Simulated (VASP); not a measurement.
# Pd (Fm-3m) in VASP: single point with PBE

Aim: the single point of Pd with PBE.

Program: VASP 6.6.1. These are calculated values, not measurements. Logs are shortened: lines on timing, memory, paths and dates and some standing lists are left out, and cuts for length are marked.

### Step 1. The cell of the first run

The structure is cubic, space group Fm-3m (No. 225). The conventional cell has a = 3.945 Å, b = 3.945 Å, c = 3.945 Å, α = 90.00°, β = 90.00°, γ = 90.00°. Pd (site symmetry m-3m) has 12 Pd at 2.79 Å within 3.7 Å.

### Step 2. Single point, PBE

File POSCAR:

```
Pd
1.0
    0.0000000000      1.9723536510      1.9723536510
    1.9723536510      0.0000000000      1.9723536510
    1.9723536510      1.9723536510      0.0000000000
Pd
1
Direct
    0.0000000000      0.0000000000      0.0000000000
```

File INCAR.step1:

```
ALGO = Normal ; EDIFF = 1E-7
ENCUT = 520 ; GGA = PE
ISIF = 2 ; ISMEAR = -1
LASPH = T ; LCHARG = T
LMAXMIX = 4 ; LREAL = F
LWAVE = F ; NBANDS = 11
NELM = 100 ; PREC = Accurate
SIGMA = 0.08
```

File KPOINTS.step1:

```
k-points
0
Gamma
  19 19 19
```

File INCAR.step2:

```
ALGO = Normal ; EDIFF = 1E-7
ENCUT = 520 ; GGA = PE
ICHARG = 11 ; ISIF = 2
ISMEAR = -5 ; LASPH = T
LCHARG = F ; LMAXMIX = 4
LORBIT = 10 ; LREAL = F
LWAVE = F ; NBANDS = 11
NEDOS = 1001 ; NELM = 100
PREC = Accurate ; SIGMA = 0.08
```

File KPOINTS.step2:

```
k-points
0
Gamma
  29 29 29
```

Potentials or basis: VASP PAW PBE potentials, release 64 (Pd).

Run with:

```
$ cat potpaw_PBE.64/Pd/POTCAR > POTCAR
$ cp INCAR.step1 INCAR
$ cp KPOINTS.step1 KPOINTS
$ mpirun -np 1 vasp_std > vasp.out
$ cp INCAR.step2 INCAR
$ cp KPOINTS.step2 KPOINTS
$ mpirun -np 1 vasp_std > vasp.out
```

OUTCAR:

```text
EDIFF = 1E-7
   ENCUT = 520
   GGA = PE
   ICHARG = 11
   ISIF = 2
   ISMEAR = -5
   LASPH = T
   LORBIT = 10
   LREAL = F
   NELM = 100
   PREC = Accurate

 ion  position               nearest neighbor table
   1  0.000  0.000  0.000-

  LATTYP: Found a face centered cubic cell.
 ALAT       =     3.9447073020

  Lattice vectors:

 A1 = (   0.0000000000,   1.9723536510,   1.9723536510)
 A2 = (   1.9723536510,   0.0000000000,   1.9723536510)
 A3 = (   1.9723536510,   1.9723536510,   0.0000000000)

Analysis of symmetry for initial positions (statically):
=====================================================================
 Subroutine PRICEL returns:
 Original cell was already a primitive cell.

 Routine SETGRP: Setting up the symmetry group for a
 face centered cubic supercell.

 Subroutine GETGRP returns: Found 48 space group operations
 (whereof 48 operations were pure point group operations)
 out of a pool of 48 trial point group operations.

The static configuration has the point symmetry O_h .

Analysis of symmetry for dynamics (positions and initial velocities):
=====================================================================
 Subroutine PRICEL returns:
 Original cell was already a primitive cell.

 Routine SETGRP: Setting up the symmetry group for a
 face centered cubic supercell.

 Subroutine GETGRP returns: Found 48 space group operations
 (whereof 48 operations were pure point group operations)
 out of a pool of 48 trial point group operations.

The dynamic configuration has the point symmetry O_h .

 Subroutine INISYM returns: Found 48 space group operations
 (whereof 48 operations are pure point group operations),
 and found     1 'primitive' translations

----------------------------------------------------------------------------------------

                                     Primitive cell

  volume of cell :      15.3456

  direct lattice vectors                    reciprocal lattice vectors
     0.000000000  1.972353651  1.972353651    -0.253504233  0.253504233  0.253504233
     1.972353651  0.000000000  1.972353651     0.253504233 -0.253504233  0.253504233
     1.972353651  1.972353651  0.000000000     0.253504233  0.253504233 -0.253504233

  length of vectors
     2.789329283  2.789329283  2.789329283     0.439082212  0.439082212  0.439082212

  position of ions in fractional coordinates (direct lattice)
     0.000000000  0.000000000  0.000000000

  ion indices of the primitive-cell ions
   primitive index   ion index
                 1           1

----------------------------------------------------------------------------------------

 KPOINTS: k-points

Automatic generation of k-mesh.
 Grid dimensions read from file:
 generate k-points for:   29   29   29

 Generating k-lattice:

  Cartesian coordinates                     Fractional coordinates (reciprocal lattice)
    -0.008741525  0.008741525  0.008741525     0.034482759  0.000000000  0.000000000
     0.008741525 -0.008741525  0.008741525     0.000000000  0.034482759  0.000000000
     0.008741525  0.008741525 -0.008741525     0.000000000  0.000000000  0.034482759

  Length of vectors
     0.015140766  0.015140766  0.015140766

  Shift w.r.t. Gamma in fractional coordinates (k-lattice)
     0.000000000  0.000000000  0.000000000

 TETIRR: Found   3270 inequivalent tetrahedra from   146334

 Subroutine IBZKPT returns following result:
 ===========================================

 Found    680 irreducible k-points:

 Following reciprocal coordinates:
            Coordinates               Weight
  0.000000  0.000000  0.000000      1.000000
  0.034483  0.000000  0.000000      8.000000
  0.068966  0.000000  0.000000      8.000000
  0.103448  0.000000  0.000000      8.000000
  0.137931  0.000000  0.000000      8.000000
  0.172414  0.000000  0.000000      8.000000
[... 16 lines left out ...]
  0.275862  0.034483  0.000000     24.000000
  0.310345  0.034483  0.000000     24.000000
 [... further k-points ...]
   k-points           NKPTS =    680   k-points in BZ     NKDIM =    680   number of bands    NBANDS=     11
   number of dos      NEDOS =   1001   number of ions     NIONS =      1
   total plane-waves  NPLWV =  13824
   dimension x,y,z NGX =    24 NGY =   24 NGZ =   24
   dimension x,y,z NGXF=    48 NGYF=   48 NGZF=   48
   ions per type =               1
   NGX,Y,Z   is equivalent  to a cutoff of  14.30, 14.30, 14.30 a.u.
   NGXF,Y,Z  is equivalent  to a cutoff of  28.61, 28.61, 28.61 a.u.
 SYSTEM =  unknown system
   PREC   = accura    normal or accurate (medium, high low for compatibility)
   ISTART =      0    job   : 0-new  1-cont  2-samecut
   ICHARG =     11    charge: 1-file 2-atom 10-const
   ISPIN  =      1    spin polarized calculation?
   LNONCOLLINEAR =      F non collinear calculations
   LSORBIT =      F    spin-orbit coupling
   LASPH  =      T    aspherical Exc in radial PAW
   ENCUT  =  520.0 eV  38.22 Ry    6.18 a.u.   5.19  5.19  5.19*2*pi/ulx,y,z
   NELM   =    100;   NELMIN=  2; NELMDL=  0     # of ELM steps
   EDIFF  = 0.1E-06   stopping-criterion for ELM
   LREAL  =      F    real-space projection
   EDIFFG = 0.1E-05   stopping-criterion for IOM
   NSW    =      0    number of steps for IOM
   IBRION =     -1    ionic relax: 0-MD 1-quasi-New 2-CG
   NFREE  =      0    steps in history (QN), initial steepest desc. (CG)
   ISIF   =      2    stress and relaxation
   ISYM   =      2    0-nonsym 1-usesym 2-fastsym
   POTIM  = 0.5000    time-step for ionic-motion
   TEBEG  =    0.0;   TEEND  =   0.0 temperature during run
   PSTRESS=    0.0 pullay stress
   NELECT =      10.0000    total number of electrons
   NUPDOWN=      -1.0000    fix difference up-down
   EMIN   =  10.00;   EMAX   =-10.00  energy-range for DOS
   EFERMI =   0.00;   METHOD = LEGACY
   ISMEAR =    -5;   SIGMA  =   0.08  broadening in eV -4-tet -1-fermi 0-gaus
   EFERMI_NEDOS =   21; number of points for ismear=-14 and -15
   IALGO  =     38    algorithm
   IMIX   =      4    mixing-type and parameters
     AMIX     =   0.40;   BMIX     =  1.00
     AMIX_MAG =   1.60;   BMIX_MAG =  1.00
  volume/ion in A,a.u.               =      15.35       103.56
  Fermi-wavevector in a.u.,A,eV,Ry     =   1.419319  2.682124 27.408483  2.014467
  Thomas-Fermi vector in A             =   2.540352
   LORBIT       =     10    0 simple, 1 ext, 2 COOP (PROOUT), +10 PAW based schemes
   GGA     = PE    functional components
   LHFCALC =     F    Hartree Fock is set to
   AEXX    =    0.0000 exact exchange contribution
   IVDW    =     0    specifies the selected vdW correction
   LEPSILON=     F    determine dielectric tensor
   LRPA    =     F    only Hartree local field effects (RPA)
 non-spin polarized calculation
 Fermi weights with tetrahedron method with Bloechl corrections
  energy-cutoff  :      520.00
  volume of cell :       15.35
 maximum number of plane-waves:       428
 NGX is ok and might be reduce to    24

 number of electron      10.0000000 magnetization

 Free energy of the ion-electron system (eV)
  ---------------------------------------------------
  ext. energy  EPLUGINS =         0.00000000
  ---------------------------------------------------
  free energy    TOTEN  =        -5.21620134 eV

  energy without entropy =       -5.21620134  energy(sigma->0) =       -5.21620134

 E-fermi :   9.1181     XC(G=0): -12.9383

 val. band max:        9.1384338916   @ k =   0.4828   0.4483   0.0345
 cond. band min:       9.1158710073   @ k =  -0.4138   0.3793   0.0000
 fundamental gap:     -0.0225628843
 Fermi energy:         9.1180738005

 k-point     1 :       0.0000    0.0000    0.0000
  band No.  band energies     occupation
      1       2.2920      2.00000
      2       6.4704      2.00000
      3       6.4704      2.00000
      4       6.4704      2.00000
      5       7.9777      2.00000
      6       7.9777      2.00000
      7      26.2962      0.00000
      8      30.8459      0.00000
      9      30.8459      0.00000
     10      30.8459      0.00000
     11      35.4585      0.00000

 k-point     2 :       0.0345    0.0000    0.0000
  band No.  band energies     occupation
      1       2.3340      2.00000
      2       6.4557      2.00000
      3       6.4850      2.00000
      4       6.4850      2.00000
      5       7.9707      2.00000
      6       7.9707      2.00000
      7      26.3390      0.00000
      8      30.5255      0.00000
      9      30.8912      0.00000
     10      30.8912      0.00000
     11      35.5261      0.00000

 k-point     3 :       0.0690    0.0000    0.0000
  band No.  band energies     occupation
      1       2.4586      2.00000
      2       6.4141      2.00000
      3       6.5265      2.00000
      4       6.5265      2.00000
      5       7.9518      2.00000
      6       7.9518      2.00000
      7      26.4549      0.00000
      8      29.7468      0.00000
      9      31.0243      0.00000
     10      31.0243      0.00000
     11      35.6011      0.00000

 k-point     4 :       0.1034    0.0000    0.0000
  band No.  band energies     occupation
      1       2.6605      2.00000
      2       6.3542      2.00000
      3       6.5885      2.00000
      4       6.5885      2.00000
      5       7.9284      2.00000
      6       7.9284      2.00000
      7      26.5949      0.00000
      8      28.7815      0.00000
      9      31.2354      0.00000
     10      31.2354      0.00000
     11      35.6216      0.00000

 k-point     5 :       0.1379    0.0000    0.0000
  band No.  band energies     occupation
      1       2.9294      2.00000
      2       6.2910      2.00000
      3       6.6592      2.00000
      4       6.6592      2.00000
      5       7.9132      2.00000
      6       7.9132      2.00000
      7      26.5853      0.00000
      8      27.8827      0.00000
      9      31.5067      0.00000
     10      31.5067      0.00000
     11      35.5891      0.00000
[... 211 lines left out ...]
 k-point    21 :       0.2069    0.0345    0.0000
  band No.  band energies     occupation
      1       3.5035      2.00000
      2       6.2078      2.00000
      3       6.7652      2.00000
      4       6.7728      2.00000
      5       7.8494      2.00000
      6       8.0682      2.00000
      7      25.2785      0.00000
      8      27.4625      0.00000
      9      31.2838      0.00000
     10      32.4736      0.00000
     11      34.3464      0.00000

 k-point    22 :       0.2414    0.0345    0.0000
  band No.  band energies     occupation
      1       3.8195      2.00000
      2       6.2797      2.00000
      3       6.7689      2.00000
      4       6.7826      2.00000
      5       7.9488      2.00000
      6       8.1677      2.00000
      7      24.0814      0.00000
      8      27.3702      0.00000
      9      31.3300      0.00000
     10      32.9618      0.00000
     11      33.8867      0.00000

 k-point    23 :       0.2759    0.0345    0.0000
  band No.  band energies     occupation
      1       4.0644      2.00000
      2       6.4886      2.00000
      3       6.7387      2.00000
      4       6.7585      2.00000
      5       8.1124      2.00000
      6       8.3089      2.00000
      7      22.8241      0.00000
      8      27.1648      0.00000
      9      31.2350      0.00000
     10      33.1375      0.00000
     11      33.7341      0.00000

 k-point    24 :       0.3103    0.0345    0.0000
  band No.  band energies     occupation
      1       4.2043      2.00000
      2       6.6543      2.00000
      3       6.7101      2.00000
      4       6.8956      2.00000
      5       8.3274      2.00000
      6       8.4773      2.00000
      7      21.5479      0.00000
      8      26.8720      0.00000
      9      30.9883      0.00000
     10      32.5398      0.00000
     11      34.2542      0.00000

 [... further k-points ...]
[... 5 lines left out ...]
  --------------------------------------------------------------------------------------
  -------------------------------------------------------------------------------------
  Total       -0.0983191     -0.0983191     -0.0983191      0.0000000      0.0000000      0.0000000
  in kB      -10.2651215    -10.2651215    -10.2651215      0.0000000      0.0000000      0.0000000
  external PRESSURE =     -10.2651215 kB  Pullay stress =       0.0000000 kB

 VOLUME and BASIS-vectors are now :
 -----------------------------------------------------------------------------
  energy-cutoff  :      520.00
  volume of cell :       15.35
      direct lattice vectors                 reciprocal lattice vectors
     0.000000000  1.972353651  1.972353651    -0.253504233  0.253504233  0.253504233
     1.972353651  0.000000000  1.972353651     0.253504233 -0.253504233  0.253504233
     1.972353651  1.972353651  0.000000000     0.253504233  0.253504233 -0.253504233

 POSITION                                       TOTAL-FORCE (eV/Angst)
 -----------------------------------------------------------------------------------
      0.00000      0.00000      0.00000        -0.000000      0.000000      0.000000
 -----------------------------------------------------------------------------------
    total drift:                                0.000000      0.000000     -0.000000

  FREE ENERGIE OF THE ION-ELECTRON SYSTEM (eV)
  ---------------------------------------------------
  free  energy   TOTEN  =        -5.2162013413 eV

  energy  without entropy=       -5.2162013413  energy(sigma->0) =       -5.21620134

 total charge

# of ion       s       p       d       tot
------------------------------------------
    1        0.469   0.436   8.456   9.362
```

Run time: 68 s. Hardware: 1 thread of Intel Xeon Platinum 8259CL at 2.50GHz (Skylake/Cascade Lake), shared host; peak memory 0.23 GiB.

Results:

```yaml
Valence_electrons_inside_the_program's_atomic_spheres: Pd 9.36
```

Levels at points of the mesh, in eV from the Fermi level:
```
           k point  band 2  band 3  band 4  band 5  band 6  band 7  band 8  band 9
(0.00, 0.00, 0.00)   -2.65   -2.65   -2.65   -1.14   -1.14   17.18   21.73   21.73
```

Caveat: tetrahedron occupations give inexact forces and stress in metals.
